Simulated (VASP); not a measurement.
# HgSeCl (P2_1/m) in VASP: single point with PBE

Aim: the single point of HgSeCl with PBE.

Everything below comes from runs of VASP 6.6.1. Logs are shortened: lines on timing, memory, paths and dates and some standing lists are left out, and cuts for length are marked.

## 1. The cell of the first run

It takes space group P2_1/m (No. 11, monoclinic). Conventional cell: a = 6.253 Å, b = 4.286 Å, c = 8.752 Å, α = 90.00°, β = 91.33°, γ = 90.00°. Within 3.1 Å of Hg (site symmetry m) lie 1 Se at 2.33 Å and 1 Cl at 2.45 Å. Cl (site symmetry m) has 3 Hg at 2.45 to 3.24 Å within 3.3 Å. Se (site symmetry m) has 1 Hg at 2.33 Å within 3.1 Å.

## 2. Single point, PBE

INCAR

```
  PREC = Accurate
  ENCUT = 500
  EDIFF = 1E-6
  ISMEAR = -1
  SIGMA = 0.1
  LREAL = False
  LASPH = True
  NELM = 120
  ALGO = Normal
  ISIF = 2
  LWAVE = False
  LCHARG = False
  GGA = PE
  NBANDS = 34
  GGA_COMPAT = False
```

KPOINTS

```
Automatic mesh
0
Gamma
  3 4 2
```

POSCAR

```
HgSeCl
1.0
    6.2527870000      0.0000000000      0.0000000000
    0.0000000000      4.2856180000      0.0000000000
   -0.2031400000      0.0000000000      8.7495360000
Hg Cl Se
2 2 2
Direct
    0.0490000000      0.2500000000      0.2020000000
    0.9510000000      0.7500000000      0.7980000000
    0.7370000000      0.2500000000      0.0270000000
    0.2630000000      0.7500000000      0.9730000000
    0.3510000000      0.2500000000      0.3640000000
    0.6490000000      0.7500000000      0.6360000000
```

Potentials or basis: VASP PAW PBE potentials, release 64 (Hg, Cl, Se).

Launch:

```bash
cat potpaw_PBE.64/Hg/POTCAR potpaw_PBE.64/Cl/POTCAR potpaw_PBE.64/Se/POTCAR > POTCAR
mpirun -np 1 vasp_std > vasp.out
```

OUTCAR:

```text
PREC = Accurate
   ENCUT = 500
   EDIFF = 1E-6
   ISMEAR = -1
   LREAL = False
   LASPH = True
   NELM = 120
   ISIF = 2
   GGA = PE

 ion  position               nearest neighbor table
   1  0.049  0.250  0.202-   5 2.33   3 2.45   4 3.24   4 3.24
   2  0.951  0.750  0.798-   6 2.33   4 2.45   3 3.24   3 3.24
   3  0.737  0.250  0.027-   1 2.45   2 3.24   2 3.24
   4  0.263  0.750  0.973-   2 2.45   1 3.24   1 3.24
   5  0.351  0.250  0.364-   1 2.33
   6  0.649  0.750  0.636-   2 2.33

  LATTYP: Found a simple monoclinic cell.
 ALAT       =     6.2527870000
 B/A-ratio  =     0.6853932494
 C/A-ratio  =     1.3996788722
 COS(beta)  =    -0.0232109762

  Lattice vectors:

 A1 = (   6.2527870000,   0.0000000000,   0.0000000000)
 A2 = (   0.0000000000,   4.2856180000,   0.0000000000)
 A3 = (  -0.2031400000,   0.0000000000,   8.7495360000)

Analysis of symmetry for initial positions (statically):
=====================================================================
 Subroutine PRICEL returns:
 Original cell was already a primitive cell.

 Routine SETGRP: Setting up the symmetry group for a
 simple monoclinic supercell.

 Subroutine GETGRP returns: Found  4 space group operations
 (whereof  2 operations were pure point group operations)
 out of a pool of  4 trial point group operations.

The static configuration has the point symmetry S_2 .
 The point group associated with its full space group is C_2h.

Analysis of symmetry for dynamics (positions and initial velocities):
=====================================================================
 Subroutine PRICEL returns:
 Original cell was already a primitive cell.

 Routine SETGRP: Setting up the symmetry group for a
 simple monoclinic supercell.

 Subroutine GETGRP returns: Found  4 space group operations
 (whereof  2 operations were pure point group operations)
 out of a pool of  4 trial point group operations.

The dynamic configuration has the point symmetry S_2 .
 The point group associated with its full space group is C_2h.

 Subroutine INISYM returns: Found  4 space group operations
 (whereof  2 operations are pure point group operations),
 and found     1 'primitive' translations

----------------------------------------------------------------------------------------

                                     Primitive cell

  volume of cell :     234.4618

  direct lattice vectors                    reciprocal lattice vectors
     6.252787000  0.000000000  0.000000000     0.159928685  0.000000000  0.003713101
     0.000000000  4.285618000  0.000000000     0.000000000  0.233338576  0.000000000
    -0.203140000  0.000000000  8.749536000     0.000000000  0.000000000  0.114291775

  length of vectors
     6.252787000  4.285618000  8.751893856     0.159971783  0.233338576  0.114291775

  position of ions in fractional coordinates (direct lattice)
     0.049000000  0.250000000  0.202000000
     0.951000000  0.750000000  0.798000000
     0.737000000  0.250000000  0.027000000
     0.263000000  0.750000000  0.973000000
     0.351000000  0.250000000  0.364000000
     0.649000000  0.750000000  0.636000000

  ion indices of the primitive-cell ions
   primitive index   ion index
                 1           1
                 2           2
                 3           3
                 4           4
                 5           5
                 6           6

----------------------------------------------------------------------------------------

 KPOINTS: Automatic mesh

Automatic generation of k-mesh.
 Grid dimensions read from file:
 generate k-points for:    3    4    2

 Generating k-lattice:

  Cartesian coordinates                     Fractional coordinates (reciprocal lattice)
     0.053309562  0.000000000  0.001237700     0.333333333  0.000000000  0.000000000
     0.000000000  0.058334644  0.000000000     0.000000000  0.250000000  0.000000000
     0.000000000  0.000000000  0.057145888     0.000000000  0.000000000  0.500000000

  Length of vectors
     0.053323928  0.058334644  0.057145888

  Shift w.r.t. Gamma in fractional coordinates (k-lattice)
     0.000000000  0.000000000  0.000000000

 Subroutine IBZKPT returns following result:
 ===========================================

 Found     12 irreducible k-points:

 Following reciprocal coordinates:
            Coordinates               Weight
  0.000000  0.000000  0.000000      1.000000
  0.333333  0.000000  0.000000      2.000000
  0.000000  0.250000  0.000000      2.000000
  0.333333  0.250000  0.000000      4.000000
  0.000000  0.500000  0.000000      1.000000
  0.333333  0.500000  0.000000      2.000000
  0.000000  0.000000  0.500000      1.000000
  0.333333  0.000000  0.500000      2.000000
  0.000000  0.250000  0.500000      2.000000
  0.333333  0.250000  0.500000      4.000000
  0.000000  0.500000  0.500000      1.000000
  0.333333  0.500000  0.500000      2.000000
   k-points           NKPTS =     12   k-points in BZ     NKDIM =     12   number of bands    NBANDS=     34
   number of dos      NEDOS =    301   number of ions     NIONS =      6
   total plane-waves  NPLWV =  98304
   dimension x,y,z NGX =    48 NGY =   32 NGZ =   64
   dimension x,y,z NGXF=    96 NGYF=   64 NGZF=  128
   ions per type =               2   2   2
   NGX,Y,Z   is equivalent  to a cutoff of  12.76, 12.41, 12.16 a.u.
   NGXF,Y,Z  is equivalent  to a cutoff of  25.52, 24.83, 24.31 a.u.
 SYSTEM =  unknown system
   PREC   = accura    normal or accurate (medium, high low for compatibility)
   ISTART =      0    job   : 0-new  1-cont  2-samecut
   ICHARG =      2    charge: 1-file 2-atom 10-const
   ISPIN  =      1    spin polarized calculation?
   LNONCOLLINEAR =      F non collinear calculations
   LSORBIT =      F    spin-orbit coupling
   LASPH  =      T    aspherical Exc in radial PAW
   ENCUT  =  500.0 eV  36.75 Ry    6.06 a.u.  11.40  7.81 15.96*2*pi/ulx,y,z
   NELM   =    120;   NELMIN=  2; NELMDL= -5     # of ELM steps
   EDIFF  = 0.1E-05   stopping-criterion for ELM
   LREAL  =      F    real-space projection
   EDIFFG = 0.1E-04   stopping-criterion for IOM
   NSW    =      0    number of steps for IOM
   IBRION =     -1    ionic relax: 0-MD 1-quasi-New 2-CG
   NFREE  =      0    steps in history (QN), initial steepest desc. (CG)
   ISIF   =      2    stress and relaxation
   ISYM   =      2    0-nonsym 1-usesym 2-fastsym
   POTIM  = 0.5000    time-step for ionic-motion
   TEBEG  =    0.0;   TEEND  =   0.0 temperature during run
   PSTRESS=    0.0 pullay stress
   NELECT =      50.0000    total number of electrons
   NUPDOWN=      -1.0000    fix difference up-down
   EMIN   =  10.00;   EMAX   =-10.00  energy-range for DOS
   EFERMI =   0.00;   METHOD = LEGACY
   ISMEAR =    -1;   SIGMA  =   0.10  broadening in eV -4-tet -1-fermi 0-gaus
   EFERMI_NEDOS =   21; number of points for ismear=-14 and -15
   IALGO  =     38    algorithm
   IMIX   =      4    mixing-type and parameters
     AMIX     =   0.40;   BMIX     =  1.00
     AMIX_MAG =   1.60;   BMIX_MAG =  1.00
  volume/ion in A,a.u.               =      39.08       263.70
  Fermi-wavevector in a.u.,A,eV,Ry     =   0.978079  1.848302 13.015869  0.956639
  Thomas-Fermi vector in A             =   2.108827
   LORBIT       =      0    0 simple, 1 ext, 2 COOP (PROOUT), +10 PAW based schemes
   GGA     = PE    functional components
   LHFCALC =     F    Hartree Fock is set to
   AEXX    =    0.0000 exact exchange contribution
   IVDW    =     0    specifies the selected vdW correction
   LEPSILON=     F    determine dielectric tensor
   LRPA    =     F    only Hartree local field effects (RPA)
 non-spin polarized calculation
  energy-cutoff  :      500.00
  volume of cell :      234.46
 maximum number of plane-waves:      5980
 NGX is ok and might be reduce to    48
   NGX = 23   NGY = 15   NGZ = 31

 number of electron      49.9999995 magnetization

 Free energy of the ion-electron system (eV)
  ---------------------------------------------------
  ext. energy  EPLUGINS =         0.00000000
  ---------------------------------------------------
  free energy    TOTEN  =       -10.62209233 eV

  energy without entropy =      -10.36569185  energy(sigma->0) =      -10.49389209

 E-fermi :  -1.3015     XC(G=0):  -7.2044

 val. band max:       -1.3112733229   @ k =   0.0000   0.2500   0.0000
 cond. band min:      -1.2626756040   @ k =   0.0000   0.2500   0.5000
 fundamental gap:      0.0485977188
 Fermi energy:        -1.3014567741

 k-point     1 :       0.0000    0.0000    0.0000
  band No.  band energies     occupation
      1     -15.4552      2.00000
      2     -15.1744      2.00000
      3     -13.2924      2.00000
      4     -13.0993      2.00000
      5      -7.9770      2.00000
      6      -7.6214      2.00000
[... 26 lines left out ...]
     33       6.1677      0.00000
     34       6.1839      0.00000

 k-point     2 :       0.3333    0.0000    0.0000
  band No.  band energies     occupation
      1     -15.3817      2.00000
      2     -15.2395      2.00000
      3     -13.3221      2.00000
      4     -13.0902      2.00000
      5      -7.8626      2.00000
      6      -7.7591      2.00000
[... 26 lines left out ...]
     33       6.1375      0.00000
     34       6.2242      0.00000

 k-point     3 :       0.0000    0.2500    0.0000
  band No.  band energies     occupation
      1     -15.3939      2.00000
      2     -15.1940      2.00000
      3     -13.2241      2.00000
      4     -13.0852      2.00000
      5      -7.9216      2.00000
      6      -7.6602      2.00000
[... 26 lines left out ...]
     33       6.8108      0.00000
     34       7.1147      0.00000
[... 260 lines left out ...]
 k-point    11 :       0.0000    0.5000    0.5000
  band No.  band energies     occupation
      1     -15.2729      2.00000
      2     -15.2729      2.00000
      3     -13.1129      2.00000
      4     -13.1129      2.00000
      5      -7.7785      2.00000
      6      -7.7785      2.00000
[... 26 lines left out ...]
     33       6.7730      0.00000
     34       6.7730      0.00000

 k-point    12 :       0.3333    0.5000    0.5000
  band No.  band energies     occupation
      1     -15.2653      2.00000
      2     -15.2653      2.00000
      3     -13.1244      2.00000
      4     -13.1244      2.00000
      5      -7.7714      2.00000
      6      -7.7714      2.00000
[... 26 lines left out ...]
     33       6.4580      0.00000
     34       6.4580      0.00000

------------------------ aborting loop because EDIFF is reached ----------------------------------------

  FORCE on cell =-STRESS in cart. coord.  units (eV):
  Direction    XX          YY          ZZ          XY          YZ          ZX
  --------------------------------------------------------------------------------------
  -------------------------------------------------------------------------------------
  Total        1.5582875     -1.0840519      0.7955976      0.0000000      0.0000000      1.3857940
  in kB       10.6484419     -7.4077879      5.4366569      0.0000000      0.0000000      9.4697202
  external PRESSURE =       2.8924370 kB  Pullay stress =       0.0000000 kB

 VOLUME and BASIS-vectors are now :
 -----------------------------------------------------------------------------
  energy-cutoff  :      500.00
  volume of cell :      234.46
      direct lattice vectors                 reciprocal lattice vectors
     6.252787000  0.000000000  0.000000000     0.159928685  0.000000000  0.003713101
     0.000000000  4.285618000  0.000000000     0.000000000  0.233338576  0.000000000
    -0.203140000  0.000000000  8.749536000     0.000000000  0.000000000  0.114291775

 POSITION                                       TOTAL-FORCE (eV/Angst)
 -----------------------------------------------------------------------------------
      0.26535      1.07140      1.76741        -1.444233      0.000000     -1.299694
      5.78429      3.21421      6.98213         1.444233     -0.000000      1.299694
      4.60282      1.07140      0.23624         0.567960     -0.000000      0.539986
      1.44683      3.21421      8.51330        -0.567960     -0.000000     -0.539986
      2.12079      1.07140      3.18483         1.183635     -0.000000      1.116917
      3.92886      3.21421      5.56470        -1.183635     -0.000000     -1.116917
 -----------------------------------------------------------------------------------
    total drift:                                0.000000      0.000000     -0.000000

  FREE ENERGIE OF THE ION-ELECTRON SYSTEM (eV)
  ---------------------------------------------------
  free  energy   TOTEN  =       -10.6220923322 eV

  energy  without entropy=      -10.3656918535  energy(sigma->0) =      -10.49389209
```

It took 100 s on 1 thread of Intel Xeon 8481C, shared host; peak memory 0.34 GiB.

Results:

```yaml
Free_energy: -10.6221 eV
Pressure: 0.3 GPa
Largest_force: 1.943 eV/Å
Band_gap_on_the_k_mesh: zero (bands 25 and 26 overlap by 0.19 eV)
```

Forces on the atoms (eV/Å):
```
Hg  -1.444  0.000 -1.300
Hg   1.444  0.000  1.300
Cl   0.568  0.000  0.540
Cl  -0.568  0.000 -0.540
Se   1.184  0.000  1.117
Se  -1.184  0.000 -1.117
```

Levels at points of the mesh, in eV from the Fermi level:
```csv
k point,band 22,band 23,band 24,band 25,band 26,band 27,band 28,band 29
"(0.00, 0.00, 0.00)",-1.12,-0.32,-0.27,-0.01,0.45,2.28,3.10,4.90
"(0.00, 0.50, 0.00)",-1.57,-0.72,-0.72,-0.06,-0.06,3.36,3.36,4.40
"(0.00, 0.00, 0.50)",-1.12,-0.48,-0.30,-0.10,0.54,2.72,3.15,4.69
"(0.00, 0.50, 0.50)",-1.51,-0.73,-0.73,-0.09,-0.09,3.21,3.21,4.54
```

Caveat: the k points lie up to 0.37 Å⁻¹ apart; spin-orbit coupling is left out, which moves the levels of the heavy elements; forces of over 1 eV/Å act on the atoms, so gaps and moduli don't describe the material at rest.

The gap in the log of VASP goes by the Fermi energy; the results here count the filled bands.